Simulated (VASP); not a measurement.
# NaCl (Fm-3m) in VASP: notebook

The runs below take NaCl through elastic constants, with LDA.

Everything below comes from runs of VASP 6.6.1. Logs are shortened: lines on timing, memory, paths and dates and some standing lists are left out, and cuts for length are marked.

## Step 1: The cell of the first run

The structure is cubic, space group Fm-3m (No. 225). Conventional cell: a = 5.018 Å, b = 5.018 Å, c = 5.018 Å, α = 90.00°, β = 90.00°, γ = 90.00°. Na (site symmetry m-3m) has 6 Cl at 2.51 Å within 3.3 Å. Cl (site symmetry m-3m) has 6 Na at 2.51 Å within 3.3 Å.

## Step 2: Elastic constants, LDA

Contents of INCAR:

```
ALGO = Normal ; EDIFF = 1E-8
ENCUT = 600 ; GGA = CA
IBRION = 6 ; ISIF = 3
ISMEAR = 0 ; LASPH = True
LCHARG = False ; LREAL = False
LWAVE = False ; NELM = 60
NFREE = 2 ; NSW = 1
POTIM = 0.015 ; PREC = Accurate
SIGMA = 0.01
```

Contents of KPOINTS:

```
k-points
0
Gamma
  8 8 8
```

Contents of POSCAR:

```
NaCl
1.0
    0.0000000000      2.5091664514      2.5091664514
    2.5091664514      0.0000000000      2.5091664514
    2.5091664514      2.5091664514      0.0000000000
Na Cl
1 1
Direct
    0.0000000000      0.0000000000      0.0000000000
    0.5000000000      0.5000000000      0.5000000000
```

Potentials or basis: VASP PAW LDA potentials, release 64 (Na_pv, Cl).

Started as:

```sh
$ cat potpaw_LDA.64/Na_pv/POTCAR potpaw_LDA.64/Cl/POTCAR > POTCAR
$ mpirun -np 1 vasp_std > vasp.out
```

OUTCAR:

```text
EDIFF = 1E-8
   ENCUT = 600
   GGA = CA
   IBRION = 6
   ISIF = 3
   ISMEAR = 0
   LASPH = True
   LREAL = False
   NELM = 60
   NFREE = 2
   NSW = 1
   POTIM = 0.015
   PREC = Accurate

 ion  position               nearest neighbor table
   1  0.000  0.000  0.000-   2 2.51   2 2.51   2 2.51   2 2.51   2 2.51   2 2.51
   2  0.500  0.500  0.500-   1 2.51   1 2.51   1 2.51   1 2.51   1 2.51   1 2.51

  LATTYP: Found a face centered cubic cell.
 ALAT       =     5.0183329028

  Lattice vectors:

 A1 = (   0.0000000000,   2.5091664514,   2.5091664514)
 A2 = (   2.5091664514,   0.0000000000,   2.5091664514)
 A3 = (   2.5091664514,   2.5091664514,   0.0000000000)

Analysis of symmetry for initial positions (statically):
=====================================================================
 Subroutine PRICEL returns:
 Original cell was already a primitive cell.

 Routine SETGRP: Setting up the symmetry group for a
 face centered cubic supercell.

 Subroutine GETGRP returns: Found 48 space group operations
 (whereof 48 operations were pure point group operations)
 out of a pool of 48 trial point group operations.

The static configuration has the point symmetry O_h .

Analysis of symmetry for dynamics (positions and initial velocities):
=====================================================================
 Subroutine PRICEL returns:
 Original cell was already a primitive cell.

 Routine SETGRP: Setting up the symmetry group for a
 face centered cubic supercell.

 Subroutine GETGRP returns: Found 48 space group operations
 (whereof 48 operations were pure point group operations)
 out of a pool of 48 trial point group operations.

The dynamic configuration has the point symmetry O_h .

 Subroutine INISYM returns: Found 48 space group operations
 (whereof 48 operations are pure point group operations),
 and found     1 'primitive' translations

----------------------------------------------------------------------------------------

                                     Primitive cell

  volume of cell :      31.5950

  direct lattice vectors                    reciprocal lattice vectors
     0.000000000  2.509166451  2.509166451    -0.199269363  0.199269363  0.199269363
     2.509166451  0.000000000  2.509166451     0.199269363 -0.199269363  0.199269363
     2.509166451  2.509166451  0.000000000     0.199269363  0.199269363 -0.199269363

  length of vectors
     3.548497226  3.548497226  3.548497226     0.345144661  0.345144661  0.345144661

  position of ions in fractional coordinates (direct lattice)
     0.000000000  0.000000000  0.000000000
     0.500000000  0.500000000  0.500000000

  ion indices of the primitive-cell ions
   primitive index   ion index
                 1           1
                 2           2

----------------------------------------------------------------------------------------

 KPOINTS: k-points

Automatic generation of k-mesh.
 Grid dimensions read from file:
 generate k-points for:    8    8    8

 Generating k-lattice:

[... 111 lines left out ...]

------------------------ aborting loop because EDIFF is reached ----------------------------------------

  FORCE on cell =-STRESS in cart. coord.  units (eV):
  Direction    XX          YY          ZZ          XY          YZ          ZX
  --------------------------------------------------------------------------------------
  -------------------------------------------------------------------------------------
  Total        2.9914191      2.9914191      2.9914191      0.0000000      0.0000000      0.0000000
  in kB      151.6943592    151.6943592    151.6943592      0.0000000      0.0000000      0.0000000
  external PRESSURE =     151.6943592 kB  Pullay stress =       0.0000000 kB
[... 89 lines left out ...]
  FREE ENERGIE OF THE ION-ELECTRON SYSTEM (eV)
  ---------------------------------------------------
  free  energy   TOTEN  =        -6.9963793120 eV

  energy  without entropy=       -6.9963793120  energy(sigma->0) =       -6.99637931

[... ionic steps 4 to 14 ...]

--------------------------------------- Ionic step       15  -------------------------------------------

 number of electron      14.0000002 magnetization

------------------------ aborting loop because EDIFF is reached ----------------------------------------
[... 67 lines left out ...]
--------------------------------------- Ionic step       17  -------------------------------------------

 number of electron      14.0000004 magnetization

 Free energy of the ion-electron system (eV)
  ---------------------------------------------------
  ext. energy  EPLUGINS =         0.00000000
  ---------------------------------------------------
  free energy    TOTEN  =        -7.04577085 eV

  energy without entropy =       -7.04577085  energy(sigma->0) =       -7.04577085

 E-fermi :   1.7365     XC(G=0): -10.3267

 val. band max:        1.6786796252   @ k =   0.0000   0.0000   0.0000
 cond. band min:       8.1189413480   @ k =   0.0000   0.0000   0.0000
 fundamental gap:      6.4402617228
 Fermi energy:         1.7364517954

 k-point     1 :       0.0000    0.0000    0.0000
  band No.  band energies     occupation
      1     -18.7866      2.00000
      2     -18.7865      2.00000
      3     -18.7865      2.00000
      4     -12.0467      2.00000
      5       1.6787      2.00000
      6       1.6787      2.00000
      7       1.6787      2.00000
      8       8.1189      0.00000
      9      12.6511      0.00000
     10      12.6511      0.00000
     11      12.6511      0.00000
[... 309 lines left out ...]
 k-point    24 :      -0.3750    0.2500    0.1250
  band No.  band energies     occupation
      1     -18.9061      2.00000
      2     -18.8226      2.00000
      3     -18.8048      2.00000
      4     -11.0314      2.00000
      5      -1.2567      2.00000
      6       0.2353      2.00000
      7       0.8638      2.00000
      8      10.4702      0.00000
      9      11.8645      0.00000
     10      13.4844      0.00000
     11      14.3381      0.00000

 [... further k-points ...]

------------------------ aborting loop because EDIFF is reached ----------------------------------------

  FORCE on cell =-STRESS in cart. coord.  units (eV):
  Direction    XX          YY          ZZ          XY          YZ          ZX
  --------------------------------------------------------------------------------------
  -------------------------------------------------------------------------------------
  Total        2.9982152      2.9909205      2.9909205      0.0000000      0.0000000     -0.0000000
  in kB      152.0389907    151.6690737    151.6690737      0.0000000      0.0000000     -0.0000000
  external PRESSURE =     151.7923793 kB  Pullay stress =       0.0000000 kB
[... 17 lines left out ...]
  FREE ENERGIE OF THE ION-ELECTRON SYSTEM (eV)
  ---------------------------------------------------
  free  energy   TOTEN  =        -7.0457708477 eV

  energy  without entropy=       -7.0457708477  energy(sigma->0) =       -7.04577085

 INTERNAL STRAIN TENSORS FROM STRAINED CELLS
 ============================================

 INTERNAL STRAIN TENSOR FOR ION    1 for displacements in x,y,z  (eV/Angst):
          X           Y           Z          XY          YZ          ZX
  --------------------------------------------------------------------------------
  x     0.00000    -0.00000    -0.00000     0.00000     0.00000    -0.00000
  y     0.00000     0.00000     0.00000    -0.00000    -0.00000    -0.00000
  z    -0.00000     0.00000     0.00000    -0.00000     0.00000     0.00000

 INTERNAL STRAIN TENSORS FROM DISPLACED ATOMS
 ============================================

 INTERNAL STRAIN TENSOR FOR ION    1 for displacements in x,y,z  (eV/Angst):
          X           Y           Z          XY          YZ          ZX
  --------------------------------------------------------------------------------
  x     0.00000     0.00000     0.00000     0.00000     0.00000     0.00000
  y     0.00000     0.00000     0.00000     0.00000     0.00000     0.00000
  z     0.00000     0.00000     0.00000     0.00000     0.00000     0.00000

 INTERNAL STRAIN TENSOR FOR ION    2 for displacements in x,y,z  (eV/Angst):
          X           Y           Z          XY          YZ          ZX
  --------------------------------------------------------------------------------
  x     0.00000     0.00000     0.00000     0.00000     0.00000     0.00000
  y     0.00000     0.00000     0.00000     0.00000     0.00000     0.00000
  z     0.00000     0.00000     0.00000     0.00000     0.00000     0.00000

 Eigenvectors and eigenvalues of the dynamical matrix
 ----------------------------------------------------

   1 f  =    9.512256 THz    59.767269 2PiTHz  317.294719 cm-1    39.339514 meV
             X         Y         Z           dx          dy          dz
      0.000000  0.000000  0.000000     0.000000   -0.000000    0.778926
      2.509166  2.509166  2.509166    -0.000000   -0.000000   -0.627116
[... 21 lines left out ...]
   6 f/i=    0.000979 THz     0.006152 2PiTHz    0.032660 cm-1     0.004049 meV
             X         Y         Z           dx          dy          dz
      0.000000  0.000000  0.000000     0.590970    0.207271   -0.032670
      2.509166  2.509166  2.509166     0.734030    0.257446   -0.040579

--------------------------------------------------------------------------------------------------------

 ELASTIC MODULI CONTR FROM IONIC RELAXATION (kBar)
 Direction    XX          YY          ZZ          XY          YZ          ZX
 --------------------------------------------------------------------------------
 XX           0.0000      0.0000      0.0000      0.0000      0.0000      0.0000
 YY           0.0000      0.0000      0.0000      0.0000      0.0000      0.0000
 ZZ           0.0000      0.0000      0.0000      0.0000      0.0000      0.0000
 XY           0.0000      0.0000      0.0000      0.0000      0.0000      0.0000
 YZ           0.0000      0.0000      0.0000      0.0000      0.0000      0.0000
 ZX           0.0000      0.0000      0.0000      0.0000      0.0000      0.0000
 --------------------------------------------------------------------------------

 TOTAL ELASTIC MODULI (kBar)
 Direction    XX          YY          ZZ          XY          YZ          ZX
 --------------------------------------------------------------------------------
 XX        2034.8070    186.0967    186.0967      0.0000     -0.0000     -0.0000
 YY         186.0967   2034.8070    186.0967     -0.0000      0.0000      0.0000
 ZZ         186.0967    186.0967   2034.8070     -0.0000     -0.0000     -0.0000
 XY           0.0000     -0.0000     -0.0000    128.1190     -0.0000     -0.0000
 YZ          -0.0000      0.0000     -0.0000     -0.0000    128.1190      0.0000
 ZX          -0.0000      0.0000     -0.0000     -0.0000      0.0000    128.1190
 --------------------------------------------------------------------------------
```

It took 7.5 min on 1 thread of AMD EPYC 9R45 (Zen 5), shared host; peak memory 0.18 GiB.

What came out:

| Property | Result |
| --- | --- |
| Elastic constants C11, C12, C44 | 219, 34, 13 GPa |
| Voigt bulk modulus | 95 GPa |
| Highest phonon frequency at Γ, LO-TO splitting left out | 317 cm⁻¹ |

Phonon frequencies in cm⁻¹ (negative: imaginary):
```tsv
q point	frequencies
(0.000, 0.000, 0.000)	0 0 0 317 317 317
```

Elastic tensor in Voigt notation (GPa, in the Cartesian axes of the cell as first typed):
```
219  34  34   0   0   0
 34 219  34   0   0   0
 34  34 219   0   0   0
  0   0   0  13   0   0
  0   0   0   0  13   0
  0   0   0   0   0  13
```

Clamped-ion elastic tensor (GPa):
```
219  34  34   0   0   0
 34 219  34   0   0   0
 34  34 219   0   0   0
  0   0   0  13   0   0
  0   0   0   0  13   0
  0   0   0   0   0  13
```

Pressure term: the cell is under a pressure of 15.2 GPa, the mean of the first three numbers on the first "in kB" line of OUTCAR. By the convention of its IBRION = 6 tables, VASP leaves the pressure out of the nine constants of the upper-left block (C11, C12, …, C33). The slopes of stress against strain, which give the moduli and decide stability, include it. So 15.2 GPa was added to those nine, and the others, such as C44, are unchanged. That makes C11 219 GPa in place of 203, and the Voigt bulk modulus 95 GPa in place of 80. The table in the OUTCAR excerpt is as VASP printed it.

Caveat: the cell is under stress, which shifts elastic constants.

## Step 3: Elastic constants, LDA

This run uses another cell than the first one, of 16.77 Å³/atom.

Contents of INCAR:

```
SYSTEM = NaCl
PREC = Accurate ; ENCUT = 600
EDIFF = 1E-8 ; ISMEAR = 0
SIGMA = 0.01 ; LREAL = .FALSE.
LASPH = .TRUE. ; NELM = 60
ALGO = Normal ; ISIF = 3
LWAVE = .FALSE. ; LCHARG = .FALSE.
IBRION = 6 ; NFREE = 2
POTIM = 0.015 ; NSW = 1
```

Contents of KPOINTS:

```
regular mesh
0
G
  8 8 8
  0 0 0
```

Contents of POSCAR:

```
NaCl
1.0
    0.0000000000      2.5595354740      2.5595354740
    2.5595354740      0.0000000000      2.5595354740
    2.5595354740      2.5595354740      0.0000000000
Na Cl
1 1
Direct
    0.0000000000      0.0000000000      0.0000000000
    0.5000000000      0.5000000000      0.5000000000
```

Potentials or basis: VASP PAW LDA potentials, release 64 (Na_pv, Cl).

Started as:

```sh
$ cat potpaw_LDA.64/Na_pv/POTCAR potpaw_LDA.64/Cl/POTCAR > POTCAR
$ mpirun -np 1 vasp_std > vasp.out
```

Run time: 8.6 min. Hardware: 1 thread of AMD EPYC 9R45 (Zen 5), shared host; peak memory 0.2 GiB.

Results (log left out):

```
Elastic constants C11, C12, C44                         : 172, 27, 13 GPa
Voigt bulk modulus                                      : 76 GPa
Highest phonon frequency at Γ, LO-TO splitting left out : 285 cm⁻¹
```

Phonon frequencies in cm⁻¹ (negative: imaginary):
```
              q point        frequencies
(0.000, 0.000, 0.000)  0 0 0 285 285 285
```

Elastic tensor in Voigt notation (GPa, in the Cartesian axes of the cell as first typed):
```
172  27  27   0   0   0
 27 172  27   0   0   0
 27  27 172   0   0   0
  0   0   0  13   0   0
  0   0   0   0  13   0
  0   0   0   0   0  13
```

Clamped-ion elastic tensor (GPa):
```
172  27  27   0   0   0
 27 172  27   0   0   0
 27  27 172   0   0   0
  0   0   0  13   0   0
  0   0   0   0  13   0
  0   0   0   0   0  13
```

Pressure term: here the cell is under a pressure of 10.1 GPa, so 10.1 GPa was added to the nine constants of the upper-left block (C11, C12, …, C33). That makes C11 172 GPa in place of 162, and the Voigt bulk modulus 76 GPa in place of 65.

Caveat: the cell is under stress, which shifts elastic constants.

## Step 4: Elastic constants, LDA

This run uses another cell than the first one, of 17.51 Å³/atom.

Contents of INCAR:

```
ALGO     = Normal         # electronic algorithm
EDIFF    = 1E-8           # SCF threshold, eV
ENCUT    = 600            # plane-wave cutoff, eV
GGA      = CA             # functional
IBRION   = 6              # ionic algorithm
ISIF     = 3              # what is computed and relaxed
ISMEAR   = 0              # smearing method
LASPH    = True           # aspherical terms in the spheres
LCHARG   = False          # write CHGCAR
LREAL    = False          # projectors in reciprocal space
LWAVE    = False          # write WAVECAR
NBANDS   = 14             # bands
NELM     = 80             # most SCF steps
NFREE    = 2            
NSW      = 1              # ionic steps
POTIM    = 0.015          # step
PREC     = Accurate       # precision mode
SIGMA    = 0.01           # smearing width, eV
```

Contents of KPOINTS:

```
k-points
0
Gamma
  8 8 8
```

Contents of POSCAR:

```
NaCl
1.0
    0.0000000000      2.5969402262      2.5969402262
    2.5969402262      0.0000000000      2.5969402262
    2.5969402262      2.5969402262      0.0000000000
Na Cl
1 1
Direct
    0.0000000000      0.0000000000      0.0000000000
    0.5000000000      0.5000000000      0.5000000000
```

Started as:

```sh
$ cat potpaw_LDA.64/Na_pv/POTCAR potpaw_LDA.64/Cl/POTCAR > POTCAR
$ mpirun -np 1 vasp_std > vasp.out
```

It took 9.2 min on 1 thread of AMD EPYC 9R45 (Zen 5), shared host; peak memory 0.22 GiB.

Results (log left out):

```
Elastic constants C11, C12, C44                         : 144, 23, 13 GPa
Voigt bulk modulus                                      : 63 GPa
Highest phonon frequency at Γ, LO-TO splitting left out : 262 cm⁻¹
```

Phonon frequencies in cm⁻¹ (negative: imaginary):
```tsv
q point	frequencies
(0.000, 0.000, 0.000)	0 0 0 262 262 262
```

Elastic tensor in Voigt notation (GPa, in the Cartesian axes of the cell as first typed):
```
144  23  23   0   0   0
 23 144  23   0   0   0
 23  23 144   0   0   0
  0   0   0  13   0   0
  0   0   0   0  13   0
  0   0   0   0   0  13
```

Clamped-ion elastic tensor (GPa):
```
144  23  23   0   0   0
 23 144  23   0   0   0
 23  23 144   0   0   0
  0   0   0  13   0   0
  0   0   0   0  13   0
  0   0   0   0   0  13
```

Pressure term: here the cell is under a pressure of 7.1 GPa, so 7.1 GPa was added to the nine constants of the upper-left block (C11, C12, …, C33). That makes C11 144 GPa in place of 136, and the Voigt bulk modulus 63 GPa in place of 56.

Caveat: the cell is under stress, which shifts elastic constants.
